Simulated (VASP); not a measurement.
Wanted: the native input for a VASP 6.6.1 run.

```
Task                   : single point
Functional             : PBEsol
Potentials or basis    : VASP PAW PBE potentials, release 64 (Sc_sv, Al)
Cutoff                 : 520 eV
k mesh                 : 12 × 12 × 12
Occupations            : gaussian, width 0.1 eV
Spin                   : no spin polarisation
Dipole correction      : no
Further INCAR settings : ALGO = Fast; EDIFF = 1e-07; NBANDS = 26
```

The structure of Sc3Al lies in POSCAR:

```
Sc3Al
1.0
    4.6372826989      0.0000000000      0.0000000000
    0.0000000000      4.6372826989      0.0000000000
    0.0000000000      0.0000000000      4.2173023790
Sc Al
3 1
Direct
    0.5000000000      0.0000000000      0.5000000000
    0.0000000000      0.5000000000      0.5000000000
    0.5000000000      0.5000000000      0.0000000000
    0.0000000000      0.0000000000      0.0000000000
```

This cell differs from its parent crystal: biaxial strain in the a-b plane: +6.0 %.

These files were run (other wordings do the same):

INCAR

```
  PREC = Accurate
  ENCUT = 520
  EDIFF = 1E-7
  ISMEAR = 0
  SIGMA = 0.1
  LREAL = False
  LASPH = True
  NELM = 100
  ALGO = Fast
  ISIF = 2
  LWAVE = False
  LCHARG = False
  GGA = PS
  NBANDS = 26
```

KPOINTS

```
regular mesh
0
Gamma
  12 12 12
```

Potentials or basis: VASP PAW PBE potentials, release 64 (Sc_sv, Al).

Launch:

```sh
$ cat potpaw_PBE.64/Sc_sv/POTCAR potpaw_PBE.64/Al/POTCAR > POTCAR
$ mpirun -np 1 vasp_std > vasp.out
```

It gave:

```
Pressure               : -4.5 GPa
Band gap on the k mesh : zero (bands 18 and 19 overlap by 1.60 eV)
```

Caveat: the cell differs from its parent crystal (biaxial strain in the a-b plane: +6.0 %); the cell stands under tension; the PAW data sets were made with another functional, which shifts forces and pressure a little.

It took 6.1 min on 1 thread of AMD EPYC 9R45 96-Core Processor (Zen 5) (shared host), peak memory 0.45 GiB.
